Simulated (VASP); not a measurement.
# ZnS (F-43m) in VASP: notebook

Aim: see how the results for ZnS move with the level of theory and the settings. Levels: HSE06, PBE0. Tasks: single point.

All numbers are computed with VASP 6.6.1; they aren't measurements. Logs are shortened: lines on timing, memory, paths and dates and some standing lists are left out, and cuts for length are marked.

## Step 1: The cell of the first run

The structure is cubic, space group F-43m (No. 216). The conventional cell has a = 5.388 Å, b = 5.388 Å, c = 5.388 Å, α = 90.00°, β = 90.00°, γ = 90.00°. Zn (site symmetry -43m) has 4 S at 2.33 Å within 3.1 Å. Within 3.1 Å of S (site symmetry -43m) lie 4 Zn at 2.33 Å.

## Step 2: Single point, HSE06

The input, POSCAR:

```
ZnS
1.0
    0.0000000000      2.6940858329      2.6940858329
    2.6940858329      0.0000000000      2.6940858329
    2.6940858329      2.6940858329      0.0000000000
Zn S
1 1
Direct
    0.0000000000      0.0000000000      0.0000000000
    0.2500000000      0.2500000000      0.2500000000
```

The input, INCAR.step1:

```
PREC = Accurate ; ENCUT = 520
EDIFF = 1E-5 ; ISMEAR = 0
SIGMA = 0.01 ; LREAL = F
LASPH = T ; NELM = 60
ALGO = Normal ; ISIF = 2
LWAVE = T ; GGA = PE
NBANDS = 16
```

The input, INCAR.step2:

```
PREC = Accurate ; ENCUT = 520
EDIFF = 1E-7 ; ISMEAR = 0
SIGMA = 0.01 ; LREAL = F
LASPH = T ; NELM = 60
ALGO = Normal ; ISIF = 2
LWAVE = F ; LCHARG = T
GGA = PE ; LHFCALC = T
HFSCREEN = 0.2079 ; PRECFOCK = Normal
LELF = T ; LVHAR = T
ISTART = 1 ; NBANDS = 16
```

The input, KPOINTS:

```
regular mesh
0
Gamma
  6 6 6
```

Potentials or basis: VASP PAW PBE potentials, release 64 (Zn, S).

On the command line:

```console
cat potpaw_PBE.64/Zn/POTCAR potpaw_PBE.64/S/POTCAR > POTCAR
cp INCAR.step1 INCAR
mpirun -np 1 vasp_std > vasp.out
cp INCAR.step2 INCAR
mpirun -np 1 vasp_std > vasp.out
```

OUTCAR:

```text
PREC = Accurate
   ENCUT = 520
   EDIFF = 1E-7
   ISMEAR = 0
   LREAL = F
   LASPH = T
   NELM = 60
   ISIF = 2
   GGA = PE
   LHFCALC = T
   HFSCREEN = 0.2079
   PRECFOCK = Normal
   ISTART = 1

 ion  position               nearest neighbor table
   1  0.000  0.000  0.000-   2 2.33   2 2.33   2 2.33   2 2.33
   2  0.250  0.250  0.250-   1 2.33   1 2.33   1 2.33   1 2.33

  LATTYP: Found a face centered cubic cell.
 ALAT       =     5.3881716658

  Lattice vectors:

 A1 = (   0.0000000000,   2.6940858329,   2.6940858329)
 A2 = (   2.6940858329,   0.0000000000,   2.6940858329)
 A3 = (   2.6940858329,   2.6940858329,   0.0000000000)

Analysis of symmetry for initial positions (statically):
=====================================================================
 Subroutine PRICEL returns:
 Original cell was already a primitive cell.

 Routine SETGRP: Setting up the symmetry group for a
 face centered cubic supercell.

 Subroutine GETGRP returns: Found 24 space group operations
 (whereof 24 operations were pure point group operations)
 out of a pool of 48 trial point group operations.

The static configuration has the point symmetry T_d .

Analysis of symmetry for dynamics (positions and initial velocities):
=====================================================================
 Subroutine PRICEL returns:
 Original cell was already a primitive cell.

 Routine SETGRP: Setting up the symmetry group for a
 face centered cubic supercell.

 Subroutine GETGRP returns: Found 24 space group operations
 (whereof 24 operations were pure point group operations)
 out of a pool of 48 trial point group operations.

The dynamic configuration has the point symmetry T_d .

 Subroutine INISYM returns: Found 24 space group operations
 (whereof 24 operations are pure point group operations),
 and found     1 'primitive' translations

----------------------------------------------------------------------------------------

                                     Primitive cell

  volume of cell :      39.1079

  direct lattice vectors                    reciprocal lattice vectors
     0.000000000  2.694085833  2.694085833    -0.185591711  0.185591711  0.185591711
     2.694085833  0.000000000  2.694085833     0.185591711 -0.185591711  0.185591711
     2.694085833  2.694085833  0.000000000     0.185591711  0.185591711 -0.185591711

  length of vectors
     3.810012723  3.810012723  3.810012723     0.321454273  0.321454273  0.321454273

  position of ions in fractional coordinates (direct lattice)
     0.000000000  0.000000000  0.000000000
     0.250000000  0.250000000  0.250000000

  ion indices of the primitive-cell ions
   primitive index   ion index
                 1           1
                 2           2

----------------------------------------------------------------------------------------

 KPOINTS: regular mesh

Automatic generation of k-mesh.
 Grid dimensions read from file:
 generate k-points for:    6    6    6

 Generating k-lattice:

  Cartesian coordinates                     Fractional coordinates (reciprocal lattice)
    -0.030931952  0.030931952  0.030931952     0.166666667  0.000000000  0.000000000
     0.030931952 -0.030931952  0.030931952     0.000000000  0.166666667  0.000000000
     0.030931952  0.030931952 -0.030931952     0.000000000  0.000000000  0.166666667

  Length of vectors
     0.053575712  0.053575712  0.053575712

  Shift w.r.t. Gamma in fractional coordinates (k-lattice)
     0.000000000  0.000000000  0.000000000

 Subroutine IBZKPT returns following result:
 ===========================================

 Found     16 irreducible k-points:

 Following reciprocal coordinates:
            Coordinates               Weight
  0.000000  0.000000  0.000000      1.000000
  0.166667  0.000000  0.000000      8.000000
  0.333333  0.000000  0.000000      8.000000
  0.500000  0.000000  0.000000      4.000000
  0.166667  0.166667  0.000000      6.000000
  0.333333  0.166667  0.000000     24.000000
[... 8 lines left out ...]
 -0.333333  0.333333  0.166667     24.000000
 -0.333333  0.500000  0.166667     12.000000
   k-points           NKPTS =     16   k-points in BZ     NKDIM =    216   number of bands    NBANDS=     16
   number of dos      NEDOS =    301   number of ions     NIONS =      2
   total plane-waves  NPLWV =  21952
   dimension x,y,z NGX =    28 NGY =   28 NGZ =   28
   dimension x,y,z NGXF=    56 NGYF=   56 NGZF=   56
   ions per type =               1   1
   NGX,Y,Z   is equivalent  to a cutoff of  12.22, 12.22, 12.22 a.u.
   NGXF,Y,Z  is equivalent  to a cutoff of  24.44, 24.44, 24.44 a.u.
 SYSTEM =  unknown system
   PREC   = accura    normal or accurate (medium, high low for compatibility)
   ISTART =      1    job   : 0-new  1-cont  2-samecut
   ICHARG =      0    charge: 1-file 2-atom 10-const
   ISPIN  =      1    spin polarized calculation?
   LNONCOLLINEAR =      F non collinear calculations
   LSORBIT =      F    spin-orbit coupling
   LASPH  =      T    aspherical Exc in radial PAW
   ENCUT  =  520.0 eV  38.22 Ry    6.18 a.u.   7.08  7.08  7.08*2*pi/ulx,y,z
   NELM   =     60;   NELMIN=  2; NELMDL=  0     # of ELM steps
   EDIFF  = 0.1E-06   stopping-criterion for ELM
   LREAL  =      F    real-space projection
   EDIFFG = 0.1E-05   stopping-criterion for IOM
   NSW    =      0    number of steps for IOM
   IBRION =     -1    ionic relax: 0-MD 1-quasi-New 2-CG
   NFREE  =      0    steps in history (QN), initial steepest desc. (CG)
   ISIF   =      2    stress and relaxation
   ISYM   =      3    0-nonsym 1-usesym 2-fastsym
   POTIM  = 0.5000    time-step for ionic-motion
   TEBEG  =    0.0;   TEEND  =   0.0 temperature during run
   PSTRESS=    0.0 pullay stress
   NELECT =      18.0000    total number of electrons
   NUPDOWN=      -1.0000    fix difference up-down
   EMIN   =  10.00;   EMAX   =-10.00  energy-range for DOS
   EFERMI =   0.00;   METHOD = LEGACY
   ISMEAR =     0;   SIGMA  =   0.01  broadening in eV -4-tet -1-fermi 0-gaus
   EFERMI_NEDOS =   21; number of points for ismear=-14 and -15
   IALGO  =     38    algorithm
   IMIX   =      1    mixing-type and parameters
     AMIX     =   0.40;   BMIX     =  1.00
     AMIX_MAG =   1.60;   BMIX_MAG =  1.00
  volume/ion in A,a.u.               =      19.55       131.96
  Fermi-wavevector in a.u.,A,eV,Ry     =   1.263992  2.388598 21.737690  1.597675
  Thomas-Fermi vector in A             =   2.397320
   LORBIT       =      0    0 simple, 1 ext, 2 COOP (PROOUT), +10 PAW based schemes
   GGA     = PE    functional components
   LHFCALC =     T    Hartree Fock is set to
   PRECFOCK=normal    Normal, Fast or Accurate (Low or Medium for compatibility)
   ENCUT4O =  -1.0   cutoff for four orbital integrals eV
   NKREDX  =     1    reduce k-point grid by
   NKREDY  =     1    reduce k-point grid by
   NKREDZ  =     1    reduce k-point grid by
   AEXX    =    0.2500 exact exchange contribution
   HFSCREEN=    0.2079 screening length (either q_TF or 0.3 A-1)
   HFSCREENC=   0.2079 screening length for correlation (either q_TF or 0.3 A-1)
   ENCUTFOCK=  -1.0 apply spherical cutoff to Coloumb kernel
   IVDW    =     0    specifies the selected vdW correction
   LEPSILON=     F    determine dielectric tensor
   LRPA    =     F    only Hartree local field effects (RPA)
 non-spin polarized calculation
 Gauss-broadening in eV      SIGMA  =   0.01
  energy-cutoff  :      520.00
  volume of cell :       39.11
 maximum number of plane-waves:      1067
  NGX = 24; NGY = 24; NGZ = 24

 number of electron      18.0000006 magnetization

 Free energy of the ion-electron system (eV)
  ---------------------------------------------------
  ext. energy  EPLUGINS =         0.00000000
  ---------------------------------------------------
  free energy    TOTEN  =        -8.36938577 eV

  energy without entropy =       -8.36938577  energy(sigma->0) =       -8.36938577

 E-fermi :   1.5231     XC(G=0):  -8.0044

 val. band max:        1.4643177279   @ k =   0.0000   0.0000   0.0000
 cond. band min:       4.8318133493   @ k =   0.0000   0.0000   0.0000
 fundamental gap:      3.3674956214
 Fermi energy:         1.5231222632

 k-point     1 :       0.0000    0.0000    0.0000
  band No.  band energies     occupation
      1     -12.9227      2.00000
      2      -6.4143      2.00000
      3      -6.4143      2.00000
      4      -6.4143      2.00000
      5      -5.9599      2.00000
      6      -5.9599      2.00000
[... 8 lines left out ...]
     15      14.6700      0.00000
     16      14.9036      0.00000

 k-point     2 :       0.1667    0.0000    0.0000
  band No.  band energies     occupation
      1     -12.7013      2.00000
      2      -6.3806      2.00000
      3      -6.3806      2.00000
      4      -6.3760      2.00000
      5      -5.9617      2.00000
      6      -5.9617      2.00000
[... 8 lines left out ...]
     15      13.7939      0.00000
     16      15.5895      0.00000

 k-point     3 :       0.3333    0.0000    0.0000
  band No.  band energies     occupation
      1     -12.2029      2.00000
      2      -6.3245      2.00000
      3      -6.3245      2.00000
      4      -6.1385      2.00000
      5      -5.9501      2.00000
      6      -5.9501      2.00000
[... 8 lines left out ...]
     15      14.4908      0.00000
     16      14.6928      0.00000

 k-point     4 :       0.5000    0.0000    0.0000
  band No.  band energies     occupation
      1     -11.9180      2.00000
      2      -6.3045      2.00000
      3      -6.3045      2.00000
      4      -5.9341      2.00000
      5      -5.9341      2.00000
      6      -5.7197      2.00000
[... 8 lines left out ...]
     15      16.4953      0.00000
     16      16.4953      0.00000
[... 172 lines left out ...]
 k-point    14 :       0.5000    0.3333    0.1667
  band No.  band energies     occupation
      1     -11.8607      2.00000
      2      -6.2710      2.00000
      3      -6.2409      2.00000
      4      -6.0965      2.00000
      5      -5.9346      2.00000
      6      -5.8303      2.00000
[... 8 lines left out ...]
     15      17.1013      0.00000
     16      17.7719      0.00000

 k-point    15 :      -0.3333    0.3333    0.1667
  band No.  band energies     occupation
      1     -11.6689      2.00000
      2      -6.2590      2.00000
      3      -6.2043      2.00000
      4      -6.0091      2.00000
      5      -5.9576      2.00000
      6      -5.5805      2.00000
[... 8 lines left out ...]
     15      16.8126      0.00000
     16      17.6190      0.00000

 k-point    16 :      -0.3333    0.5000    0.1667
  band No.  band energies     occupation
      1     -11.5809      2.00000
      2      -6.2583      2.00000
      3      -6.1548      2.00000
      4      -6.0512      2.00000
      5      -5.9347      2.00000
      6      -5.5486      2.00000
[... 8 lines left out ...]
     15      17.0991      0.00000
     16      17.9181      0.00000

------------------------ aborting loop because EDIFF is reached ----------------------------------------

  FORCE on cell =-STRESS in cart. coord.  units (eV):
  Direction    XX          YY          ZZ          XY          YZ          ZX
  --------------------------------------------------------------------------------------
  -------------------------------------------------------------------------------------
  Total        0.4006638      0.4006638      0.4006638      0.0000000      0.0000000     -0.0000000
  in kB       16.4144547     16.4144547     16.4144547      0.0000000      0.0000000     -0.0000000
  external PRESSURE =      16.4144547 kB  Pullay stress =       0.0000000 kB

 VOLUME and BASIS-vectors are now :
 -----------------------------------------------------------------------------
  energy-cutoff  :      520.00
  volume of cell :       39.11
      direct lattice vectors                 reciprocal lattice vectors
     0.000000000  2.694085833  2.694085833    -0.185591711  0.185591711  0.185591711
     2.694085833  0.000000000  2.694085833     0.185591711 -0.185591711  0.185591711
     2.694085833  2.694085833  0.000000000     0.185591711  0.185591711 -0.185591711

 POSITION                                       TOTAL-FORCE (eV/Angst)
 -----------------------------------------------------------------------------------
      0.00000      0.00000      0.00000         0.000000      0.000000      0.000000
      1.34704      1.34704      1.34704        -0.000000     -0.000000     -0.000000
 -----------------------------------------------------------------------------------
    total drift:                                0.000040      0.000030      0.000023

  FREE ENERGIE OF THE ION-ELECTRON SYSTEM (eV)
  ---------------------------------------------------
  free  energy   TOTEN  =        -8.3693857736 eV

  energy  without entropy=       -8.3693857736  energy(sigma->0) =       -8.36938577
```

Run time: 29 min. Hardware: 1 thread of Intel Xeon 6975P-C (Granite Rapids), shared host; peak memory 0.27 GiB.

What came out:

```yaml
Free_energy: -8.3694 eV
Pressure: 1.6 GPa
Band_gap_on_the_k_mesh: 3.37 eV
```

Caveat: the PAW data sets were made with another functional, which shifts forces and pressure a little.

## Step 3: Single point, PBE0

POSCAR is that of step 2.

The input, INCAR.step1:

```
SYSTEM = ZnS
  PREC = Accurate
  ENCUT = 520
  EDIFF = 1E-5
  ISMEAR = 0
  SIGMA = 0.01
  LREAL = .FALSE.
  LASPH = .TRUE.
  NELM = 100
  ALGO = Normal
  ISIF = 2
  LWAVE = .TRUE.
  NBANDS = 16
  GGA = PE
```

The input, INCAR.step2:

```
SYSTEM = ZnS
  PREC = Accurate
  ENCUT = 520
  EDIFF = 1E-6
  ISMEAR = 0
  SIGMA = 0.01
  LREAL = .FALSE.
  LASPH = .TRUE.
  NELM = 100
  ALGO = Normal
  ISIF = 2
  LWAVE = .FALSE.
  LCHARG = .TRUE.
  GGA = PE
  LHFCALC = .TRUE.
  AEXX = 0.25
  PRECFOCK = Normal
  LELF = .TRUE.
  LVHAR = .TRUE.
  NBANDS = 16
  ISTART = 1
```

The input, KPOINTS:

```
Automatic mesh
0
G
  6 6 6
  0 0 0
```

Potentials or basis: VASP PAW PBE potentials, release 64 (Zn, S).

On the command line:

```console
cat potpaw_PBE.64/Zn/POTCAR potpaw_PBE.64/S/POTCAR > POTCAR
cp INCAR.step1 INCAR
mpirun -np 1 vasp_std > vasp.out
cp INCAR.step2 INCAR
mpirun -np 1 vasp_std > vasp.out
```

It took 22 min on 1 thread of Intel Xeon 6975P-C (Granite Rapids), shared host; peak memory 0.17 GiB.

It converged, with:

| Property | Result |
| --- | --- |
| Free energy | -8.9361 eV |
| Pressure | 1.3 GPa |
| Band gap on the k mesh | 4.05 eV |

Levels at points of the mesh, in eV from the valence-band top:
```csv
k point,band 5,band 6,band 7,band 8,band 9,band 10,band 11,band 12,band 13,band 14
"(0.00, 0.00, 0.00)",-7.47,-7.47,0.00,0.00,0.00,4.05,8.41,8.41,8.41,13.98
"(0.50, 0.00, 0.00)",-7.45,-7.23,-5.73,-0.94,-0.94,5.27,8.92,8.92,10.97,14.40
"(0.50, 0.50, 0.00)",-7.40,-7.19,-5.09,-2.41,-2.41,5.06,5.98,13.37,14.52,14.52
```

Caveat: the PAW data sets were made with another functional, which shifts forces and pressure a little.
